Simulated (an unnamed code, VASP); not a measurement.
## Zn: VASP beside the unnamed code

Contents of POSCAR:

```
Zn
1.0
    0.0000000000      1.9647760000      1.9647760000
    1.9647760000      0.0000000000      1.9647760000
    1.9647760000      1.9647760000      0.0000000000
Zn
1
Direct
    0.0000000000      0.0000000000      0.0000000000
```

Contents of INCAR.step1:

```
SYSTEM = Zn
PREC = Accurate ; ENCUT = 500
EDIFF = 1E-5 ; ISMEAR = -1
SIGMA = 0.05 ; LREAL = .FALSE.
LASPH = .TRUE. ; NELM = 120
ALGO = Normal ; LWAVE = .TRUE.
LCHARG = .FALSE. ; GGA = PE
NBANDS = 12 ; GGA_COMPAT = .FALSE.
IBRION = 2 ; ISIF = 3
EDIFFG = -0.005 ; NELMIN = 4
NSW = 100
```

Contents of INCAR.step2:

```
SYSTEM = Zn
PREC = Accurate ; ENCUT = 500
EDIFF = 1E-7 ; ISMEAR = -1
SIGMA = 0.05 ; LREAL = .FALSE.
LASPH = .TRUE. ; NELM = 120
ALGO = Normal ; ISIF = 3
LWAVE = .FALSE. ; LCHARG = .FALSE.
GGA = PE ; LHFCALC = .TRUE.
AEXX = 1.0 ; ALDAC = 0.0
AGGAC = 0.0 ; PRECFOCK = Normal
IBRION = 2 ; NSW = 60
EDIFFG = -0.01 ; ISTART = 1
GGA_COMPAT = .FALSE. ; NELMIN = 4
```

File KPOINTS:

```
Automatic mesh
0
G
  6 6 6
  0 0 0
```

Contents of input:

```
crystal:
  lattice:
    - [0.0, 1.964776, 1.964776]
    - [1.964776, 0.0, 1.964776]
    - [1.964776, 1.964776, 0.0]
  atoms:
    - { symbol: Zn, position: [0.0, 0.0, 0.0] }
hamiltonian:
  xc: hf
  pseudopotentials: { kind: paw }
kpoints:
  mp_grid: { grid: [6, 6, 6] }
scf:
  occupations: { method: fermi_dirac, width: 0.05 }
output:
  forces: true
  stress: true
  eigenvalues: true
relax:
  f_tol: 0.01
  max_steps: 40
  cell: { stress_tol: 0.05 }
```

Alike in both runs: task relaxation of cell and atoms; functional HF; k mesh 6 × 6 × 6; occupations fermi-dirac, width 0.05 eV; no spin polarisation.

|  | VASP | unnamed code |
| --- | --- | --- |
| version | VASP 6.6.1 | unnamed code |
| potentials or method | VASP PAW PBE potentials, release 64 (Zn) | unnamed-code PAW |
| plane-wave cutoff (eV) | 500 | 420 |
| valence electrons in the cell | 12 | 12 |

The unnamed code gave:

```
gap on the k mesh at the Fermi level, each at its own relaxed structure (eV)  : none
relaxed volume (Å³/atom)                                                      : 17.28
relaxed length of the cell vector where the two differ most in proportion (Å) : 2.902
```

Task: Which values does VASP return?

Result: gap on the k mesh at the Fermi level, each at its own relaxed structure (eV): none; relaxed volume (Å³/atom): 17.69; relaxed length of the cell vector where the two differ most in proportion (Å): 2.924.

VASP's potentials were made for PBE, not for HF. A gap of «none» marks a metal or a gap that the smearing closes.

The k mesh is coarse, so the values compare programs but aren't converged. Noted on VASP's run: the volume moved by over 15 %. Noted on the unnamed code's run: the plane-wave basis is chosen anew once the cell has moved, so the energies of steps on either side of that aren't comparable.

Run times:

- unnamed code: 51 s of wall time on 1 NVIDIA H100 GPU, with 2 threads of an AMD EPYC 7R13 (Zen 3).

Each run was timed once on a host shared with other jobs, which can slow it. The unnamed code's time covers its whole relaxation, of 5 steps. The unnamed code was a development build. These times show the scale of the cost.
